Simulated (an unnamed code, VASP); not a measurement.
## TlZnCl3 in VASP and in the unnamed code

```xyz
5
Lattice="4.9070 0.0000 0.0000 0.0000 4.9070 0.0000 0.0000 0.0000 4.9070" Properties=species:S:1:pos:R:3 pbc="T T T"
Tl    0.0000    0.0000    0.0000
Zn    2.4535    2.4535    2.4535
Cl    2.4535    2.4535    0.0000
Cl    2.4535    0.0000    2.4535
Cl    0.0000    2.4535    2.4535
```

Alike in both runs: task single point; functional r2SCAN; k mesh 4 × 4 × 4; no spin polarisation.

|  | VASP | unnamed code |
| --- | --- | --- |
| version | VASP 6.6.1 | unnamed code |
| potentials or method | VASP PAW PBE potentials, release 64 (Tl_d, Zn, Cl) | plane waves, PAW |
| plane-wave cutoff (eV) | 520 | 500 |
| occupations | gaussian, width 0.01 eV | fixed |
| valence electrons in the cell | 46 | 46 |

|  | VASP | unnamed code | unnamed code less VASP |
| --- | --- | --- | --- |
| gap on the k mesh at the Fermi level (eV) | 2.29 | 2.29 | -0.005 |
| pressure (GPa) | 0.0 | 0.0 | +0.05 |

VASP's potentials were made for PBE, not for r2SCAN.

Neither program's run includes spin-orbit coupling.

Run times:

|  | VASP | unnamed code |
| --- | --- | --- |
| wall time | not given | 2.9 s |
| run on | 1 core | 2 threads |
| processor | Intel Xeon 6975P-C (Granite Rapids) | Arm Neoverse V2 |
| launch command | `mpirun -np 1 vasp_std > vasp.out` | `dft run input.yaml --threads 2 --pin off --max-ram 3686MiB --backend cpu --events-out ev --progress --plain --runs-dir out` |

Each run was timed once on a host shared with other jobs, which can slow it. A run may also have computed things that aren't shown. The unnamed code was a development build.
